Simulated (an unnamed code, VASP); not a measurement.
# Two plane-wave programs on MnS

File INCAR:

```
SYSTEM = MnS
PREC = Accurate ; ENCUT = 600
EDIFF = 1E-6 ; ISMEAR = -1
SIGMA = 0.05 ; LREAL = .False.
LASPH = .True. ; NELM = 150
ALGO = Normal ; ISIF = 3
LWAVE = .False. ; LCHARG = .False.
ISPIN = 2 ; MAGMOM = 4 0
LORBIT = 11 ; LMAXMIX = 4
IBRION = 2 ; NSW = 60
EDIFFG = -0.01
```

KPOINTS

```
Automatic mesh
0
Gamma
  9 9 9
  0 0 0
```

POSCAR

```
MnS
1.0
    0.0000000000      2.6045000000      2.6045000000
    2.6045000000      0.0000000000      2.6045000000
    2.6045000000      2.6045000000      0.0000000000
Mn S
1 1
Direct
    0.0000000000      0.0000000000      0.0000000000
    0.5000000000      0.5000000000      0.5000000000
```

The input input.yaml:

```yaml
crystal:
  lattice:
    - [0.0, 2.6045, 2.6045]
    - [2.6045, 0.0, 2.6045]
    - [2.6045, 2.6045, 0.0]
  atoms:
    - { symbol: Mn, position: [0.0, 0.0, 0.0], spin: 4.0 }
    - { symbol: S, position: [0.5, 0.5, 0.5] }
hamiltonian:
  xc: lda
  pseudopotentials: { kind: paw }
magnetization:
  spin_polarized: true
kpoints:
  mp_grid: { grid: [9, 9, 9] }
scf:
  occupations: { method: fermi_dirac, width: 0.05 }
output:
  forces: true
  stress: true
  write_density: true
  write_potential: true
  elf: true
  volumetric_format: npy
relax:
  f_tol: 0.01
  max_steps: 40
  cell: { stress_tol: 0.05 }
```

Alike in both runs: task relaxation of cell and atoms; functional LDA; k mesh 9 × 9 × 9; occupations fermi-dirac, width 0.05 eV; collinear spin.

|  | VASP | unnamed code |
| --- | --- | --- |
| version | VASP 6.6.1 | unnamed code |
| potentials or method | VASP PAW LDA potentials, release 64 (Mn_pv, S) | unnamed-code PAW |
| plane-wave cutoff (eV) | 600 | 420 |
| valence electrons in the cell | 19 | 21 |

```csv
,VASP,unnamed code,unnamed code less VASP
"gap on the k mesh at the Fermi level, each at its own relaxed structure (eV)",none,none,-
net moment per atom (μB),1.75,1.82,+0.062
size of the moment on the site where the two differ most (μB),0.05,0.09,+0.040
relaxed volume (Å³/atom),13.71,13.87,+0.159
relaxed length of the cell vector where the two differ most in proportion (Å),3.385,3.398,+0.0130
```

LDA's correlation is that of Perdew and Zunger in VASP and of Perdew and Wang (1992) in the unnamed code. Site moments also hang on the region over which each program counts them. A gap of «none» marks a metal or a gap that the smearing closes. VASP's potentials hold 19 valence electrons a cell and the unnamed code's 21, so a difference there can come from the potentials and not from the codes.

Noted on VASP's run: the volume moved by over 15 %. Noted on the unnamed code's run: the volume moved by over 15 %; the plane-wave basis is chosen anew once the cell has moved, so the energies of steps on either side of that aren't comparable.

How long it took:

- unnamed code: 11 s of wall time on 2 threads of an Arm Neoverse V1, started by `dft run input.yaml --threads 2 --pin off --max-ram 5632MiB --backend cpu --events-out ev --progress --plain --runs-dir out`.

Each run was timed once on a host shared with other jobs, which can slow it. The unnamed code's time covers its whole relaxation, of 7 steps. The unnamed code was a development build. These times show the scale of the cost.
